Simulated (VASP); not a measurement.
Wanted: the native input for a VASP 6.6.1 run.

| Item | Value |
| --- | --- |
| Task | single point |
| Functional | HF |
| Potentials or basis | VASP PAW PBE potentials, release 64 (Al) |
| Cutoff | 450 eV |
| k mesh | 4 × 4 × 5 |
| Occupations | fermi-dirac, width 0.05 eV |
| Spin | no spin polarisation |
| Dipole correction | no |
| Grid for exact exchange (PRECFOCK) | Normal |
| Second try | not_converged |
| Further INCAR settings | ALGO = All; EDIFF = 1e-06; NBANDS = 10 |
| Share of exact exchange | 1 |

Al:

```
Al
1.0
     4.63640    0.00000    0.00000
    -2.31820    4.01524    0.00000
     0.00000    0.00000    2.90338
Al
2
Direct
  0.33333 0.66667 0.00000
  0.66667 0.33333 0.00000
```

This isn't the form of Al at room conditions, which is fcc.

One way to write it, as run:

POSCAR

```
Al
1.0
    4.6364025826      0.0000000000      0.0000000000
   -2.3182012913      4.0152424187      0.0000000000
    0.0000000000      0.0000000000      2.9033765937
Al
2
Direct
    0.3333333333      0.6666666667      0.0000000000
    0.6666666667      0.3333333333      0.0000000000
```

INCAR.step1

```
SYSTEM = Al
PREC = Accurate
ENCUT = 450
EDIFF = 1E-5
ISMEAR = -1
SIGMA = 0.05
LREAL = .False.
LASPH = .True.
NELM = 300
ALGO = All
ISIF = 2
LWAVE = .True.
LCHARG = .False.
NBANDS = 10
GGA = PE
GGA_COMPAT = .False.
ISEARCH = 1
KPAR = 4
```

INCAR.step2

```
SYSTEM = Al
PREC = Accurate
ENCUT = 450
EDIFF = 1E-6
ISMEAR = -1
SIGMA = 0.05
LREAL = .False.
LASPH = .True.
NELM = 300
ALGO = All
ISIF = 2
LWAVE = .False.
LCHARG = .False.
GGA = PE
LHFCALC = .True.
AEXX = 1.0
ALDAC = 0.0
AGGAC = 0.0
PRECFOCK = Normal
NBANDS = 10
ISTART = 1
GGA_COMPAT = .False.
ISEARCH = 1
KPAR = 4
```

KPOINTS

```
regular mesh
0
Gamma
  4 4 5
  0 0 0
```

Potentials or basis: VASP PAW PBE potentials, release 64 (Al).

Launch:

```bash
$ cat potpaw_PBE.64/Al/POTCAR > POTCAR
$ cp INCAR.step1 INCAR
$ mpirun -np 4 vasp_std > vasp.out
$ cp INCAR.step2 INCAR
$ mpirun -np 4 vasp_std > vasp.out
```

It gave:

| Property | Result |
| --- | --- |
| Pressure | 3.7 GPa |
| Band gap on the k mesh | zero (bands 3 and 4 overlap by 4.03 eV) |

Caveat: the k points lie up to 0.43 Å⁻¹ apart, too coarse for converged energies and pressures of a metal; the PAW data sets were made with another functional, which shifts forces and pressure a little.

Wall time 2.9 min on 4 MPI ranks on Intel(R) Xeon(R) 6975P-C (Granite Rapids), on a shared host, peak memory 0.15 GiB a rank.
